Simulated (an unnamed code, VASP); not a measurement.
HfO2: VASP beside the unnamed code

The input INCAR:

```
SYSTEM = HfO2
  ALGO = Normal
  EDIFF = 1E-6
  ENCUT = 520
  GGA = PS
  ISIF = 2
  ISMEAR = 0
  LASPH = .True.
  LCHARG = .False.
  LREAL = .False.
  LWAVE = .False.
  NBANDS = 56
  NELM = 100
  PREC = Accurate
  SIGMA = 0.02
```

Contents of KPOINTS:

```
k-points
0
Gamma
  4 4 4
  0 0 0
```

File POSCAR:

```
HfO2
1.0
    5.0956762483      0.0000000000     -0.0019235202
    0.0000000000      5.1770571954      0.0000000000
   -0.8783917821      0.0000000000      5.1968912911
Hf O
4 8
Direct
    0.2771467363      0.4570458360      0.7081795823
    0.7228532637      0.9570458360      0.7918204177
    0.7228532637      0.5429541640      0.2918204177
    0.2771467363      0.0429541640      0.2081795823
    0.4471346445      0.7418166539      0.9799930266
    0.5528653555      0.2418166539      0.5200069734
    0.5528653555      0.2581833461      0.0200069734
    0.4471346445      0.7581833461      0.4799930266
    0.0712348915      0.3373418277      0.3408778521
    0.9287651085      0.8373418277      0.1591221479
    0.9287651085      0.6626581723      0.6591221479
    0.0712348915      0.1626581723      0.8408778521
```

Input for the unnamed code:

```yaml
crystal:
  lattice:
    - [5.0956762483, 0.0, -0.0019235202]
    - [0.0, 5.1770571954, 0.0]
    - [-0.8783917821, 0.0, 5.1968912911]
  atoms:
    - { symbol: Hf, position: [0.2771467363, 0.457045836, 0.7081795823] }
    - { symbol: Hf, position: [0.7228532637, 0.957045836, 0.7918204177] }
    - { symbol: Hf, position: [0.7228532637, 0.542954164, 0.2918204177] }
    - { symbol: Hf, position: [0.2771467363, 0.042954164, 0.2081795823] }
    - { symbol: O, position: [0.4471346445, 0.7418166539, 0.9799930266] }
    - { symbol: O, position: [0.5528653555, 0.2418166539, 0.5200069734] }
    - { symbol: O, position: [0.5528653555, 0.2581833461, 0.0200069734] }
    - { symbol: O, position: [0.4471346445, 0.7581833461, 0.4799930266] }
    - { symbol: O, position: [0.0712348915, 0.3373418277, 0.3408778521] }
    - { symbol: O, position: [0.9287651085, 0.8373418277, 0.1591221479] }
    - { symbol: O, position: [0.9287651085, 0.6626581723, 0.6591221479] }
    - { symbol: O, position: [0.0712348915, 0.1626581723, 0.8408778521] }
basis:
  ecutwfc: 420
  xc_grid: 2
kpoints:
  mp_grid: { grid: [4, 4, 4] }
  band_path: { path: [VBM, CBM], npoints: 2 }
hamiltonian:
  xc: pbesol
scf:
  occupations: { method: gaussian, width: 0.02 }
output:
  forces: true
  stress: true
  eigenvalues: true
```

Alike in both runs: task single point; functional PBEsol; k mesh 4 × 4 × 4; occupations gaussian, width 0.02 eV; no spin polarisation.

```csv
,VASP,unnamed code
version,VASP 6.6.1,unnamed code
potentials or method,"VASP PAW PBE potentials, release 64 (Hf_pv, O)","scalar-relativistic, plane waves, PAW"
plane-wave cutoff (eV),520,420
valence electrons in the cell,88,152
```

|  | VASP | unnamed code | unnamed code less VASP |
| --- | --- | --- | --- |
| gap on the k mesh at the Fermi level (eV) | 3.93 | 3.97 | +0.035 |
| least direct gap on the mesh (eV) | 4.03 | 4.07 | +0.038 |
| pressure (GPa) | -3.0 | 0.0 | +3.02 |
| traceless stress, the component that is largest in VASP (GPa) | -0.19 | 0.00 | +0.185 |
| rms of the force components (eV/Å) | 0.032 | 0.000 | -0.0321 |

VASP's potentials were made for PBE, not for PBEsol. Atom by atom the forces differ by 0.032 eV/Å (rms over components). The functional is the same, so the differences come from potentials, cutoffs and numerics. VASP's potentials hold 88 valence electrons a cell and the unnamed code's 152, so a difference there can come from the potentials and not from the codes.

Neither program's run includes spin-orbit coupling.

Run times:

|  | VASP | unnamed code |
| --- | --- | --- |
| wall time | not given | 28 s |
| run on | 1 core | 8 threads |
| processor | Intel Xeon Platinum 8488C (Sapphire Rapids) | Arm Neoverse V1 |
| launch command | `mpirun -np 1 vasp_std > vasp.out` | `dft run input.yaml --threads 8 --pin off --max-ram 16384MiB --backend cpu --events-out ev --progress --plain --runs-dir out` |

Each time is that of a single run on a host shared with other jobs, which can slow it. A run may also have computed things that aren't shown. The unnamed code was a development build. These times show the scale of the cost.
